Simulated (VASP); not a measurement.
**AlAs: single point with PBE+D3(BJ)**

AlAs, a slab with vacuum:

```
CELL_PARAMETERS angstrom
4.03816 0.00000 0.00000
-2.01908 3.49715 0.00000
0.00000 0.00000 18.41728
ATOMIC_POSITIONS crystal
Al 0.33333 0.66667 0.26924
Al 0.11111 0.22222 0.48798
As 0.66667 0.33333 0.24434
As 0.44444 0.88889 0.46308
```

This cell differs from its parent crystal: layers slid over each other.

```
Program             : VASP 6.6.1
Task                : single point
Functional          : PBE
Dispersion          : D3(BJ)
Potentials or basis : VASP PAW PBE potentials, release 64 (Al, As)
Cutoff              : 400 eV
k mesh              : 9 × 9 × 1
Occupations         : gaussian, width 0.05 eV
Spin                : no spin polarisation
```

```json
{
 "Largest force": "0.258 eV/Å",
 "Band gap on the k mesh": "0.83 eV (least direct gap 1.03 eV)",
 "Dispersion energy per atom": "-0.184 eV"
}
```

Forces on the atoms (eV/Å):
```
Al   0.000  0.019  0.249
Al   0.000  0.055 -0.025
As   0.000  0.097 -0.030
As   0.000 -0.171 -0.194
```

Levels at points of the mesh, in eV from the valence-band top:
```tsv
k point	band 4	band 5	band 6	band 7	band 8	band 9	band 10	band 11	band 12	band 13
(0.00, 0.00, 0.00)	-1.77	-1.58	-1.58	-0.53	-0.52	0.83	1.89	2.77	3.73	3.74
```

Run time: 55 s on 1 thread of Intel(R) Xeon(R) 6975P-C (Granite Rapids), on a shared host, peak memory 0.32 GiB.

Caveat: the cell differs from its parent crystal (layers slid over each other).
